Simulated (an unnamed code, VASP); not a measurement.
## Two plane-wave programs on Sn

```
Sn
1.0
     0.00000    3.23716    3.23716
     3.23716    0.00000    3.23716
     3.23716    3.23716    0.00000
Sn
2
Direct
  0.50000 0.50000 0.50000
  0.75000 0.75000 0.75000
```

Alike in both runs: functional LDA; k mesh 14 × 14 × 14; occupations fermi-dirac, width 0.1 eV; no spin polarisation.

The unnamed code relaxed the structure, and its values are those at the end. VASP's run is a single point on that final structure, the one shown.

|  | VASP | unnamed code |
| --- | --- | --- |
| version | VASP 6.6.1 | unnamed code |
| potentials or method | VASP PAW LDA potentials, release 64 (Sn_d) | PAW with the unnamed code's default frozen-core files, scalar-relativistic |
| plane-wave cutoff (eV) | 520 | 420 |
| valence electrons in the cell | 28 | 28 |

|  | VASP | unnamed code | unnamed code less VASP |
| --- | --- | --- | --- |
| pressure (GPa) | 0.0 | 0.0 | -0.02 |

LDA's correlation is that of Perdew and Zunger in VASP and of Perdew and Wang (1992) in the unnamed code.

Time and hardware:

- unnamed code: 11 s of wall time on 1 thread of an Intel Xeon 6975P-C (Granite Rapids), started by `dft run input.yaml --threads 1 --pin off --max-ram 3072MiB --backend cpu --events-out ev --progress --plain --runs-dir out`.

Each time is that of a single run on a host shared with other jobs, which can slow it. The unnamed code's time covers its whole relaxation, of 4 steps. The unnamed code was a development build. These times show the scale of the cost.
